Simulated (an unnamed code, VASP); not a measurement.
**Two plane-wave programs on KRh**

The input INCAR:

```
ALGO     = Normal         # electronic algorithm
EDIFF    = 1E-6           # SCF threshold, eV
EDIFFG   = -0.04          # ionic threshold
ENCUT    = 600            # plane-wave cutoff, eV
GGA      = PE             # functional
IBRION   = 2              # ionic algorithm
ISIF     = 3              # what is computed and relaxed
ISMEAR   = 0              # smearing method
LASPH    = T              # aspherical terms in the spheres
LCHARG   = F              # write CHGCAR
LREAL    = F              # projectors in reciprocal space
LWAVE    = F              # write WAVECAR
NELM     = 80             # most SCF steps
NSW      = 90             # ionic steps
PREC     = Accurate       # precision mode
SIGMA    = 0.1            # smearing width, eV
```

Contents of KPOINTS:

```
k-points
0
Gamma
  6 6 4
```

File POSCAR:

```
KRh
1.0
    3.6253404600      0.0000000000      0.0000000000
    0.5837340900      3.6266344300      0.0000000000
    0.4939149000      0.5323006700      4.4704587700
K Rh
1 1
Direct
    0.5000000000      0.5000000000      0.0000000000
    0.0000000000      0.5000000000      0.5000000000
```

Input for the unnamed code:

```yaml
crystal:
  lattice:
    - [3.62534046, 0.0, 0.0]
    - [0.58373409, 3.62663443, 0.0]
    - [0.4939149, 0.53230067, 4.47045877]
  atoms:
    - { symbol: K, position: [0.5, 0.5, 0.0] }
    - { symbol: Rh, position: [0.0, 0.5, 0.5] }
basis:
  ecutwfc: 420
kpoints:
  mp_grid: { grid: [6, 6, 4] }
hamiltonian:
  xc: pbe
scf:
  occupations: { method: gaussian, width: 0.1 }
  lower_state_search: "off"
output:
  forces: true
  stress: true
  eigenvalues: true
relax:
  adjacent_minimum: "off"
  f_tol: 0.04
  max_steps: 70
  cell: { stress_tol: 0.4 }
```

Alike in both runs: task relaxation of cell and atoms; functional PBE; k mesh 6 × 6 × 4; occupations gaussian, width 0.1 eV; no spin polarisation.

|  | VASP | unnamed code |
| --- | --- | --- |
| version | VASP 6.6.1 | unnamed code |
| potentials or method | VASP PAW PBE potentials, release 64 (K_sv, Rh_pv), cutoff 600 eV | scalar-relativistic, plane waves, PAW |
| valence electrons in the cell | 24 | 26 |

The unnamed code gave:

| Quantity | Value |
| --- | --- |
| gap on the k mesh at the Fermi level, each at its own relaxed structure (eV) | none |
| relaxed volume (Å³/atom) | 20.18 |
| relaxed length of the cell vector where the two differ most in proportion (Å) | 2.911 |

**Question.** Which values does VASP return?

**Answer.** gap on the k mesh at the Fermi level, each at its own relaxed structure (eV): none; relaxed volume (Å³/atom): 21.53; relaxed length of the cell vector where the two differ most in proportion (Å): 2.723.

A gap of «none» marks a metal or a gap that the smearing closes. One of these differences is far larger than is usual between the two programs; its cause wasn't traced. VASP's potentials hold 24 valence electrons a cell and the unnamed code's 26, so a difference there can come from the potentials and not from the codes.

Noted on VASP's run: the volume moved by over 15 %.

Cost of the runs:

|  | unnamed code | VASP |
| --- | --- | --- |
| wall time | 80 s | not given |
| run on | 1 thread | 1 core |
| processor | AMD EPYC 7B13 (Zen 3) | Intel Xeon Platinum 8488C (Sapphire Rapids) |
| launch command | `dft run input.yaml --threads 1 --pin off --max-ram 2560MiB --backend cpu --events-out ev --progress --plain --runs-dir out` | `mpirun -np 1 vasp_std > vasp.out` |

Each time is that of a single run on a host shared with other jobs, which can slow it. The unnamed code's time covers its whole relaxation, of 23 steps. The unnamed code was a development build.
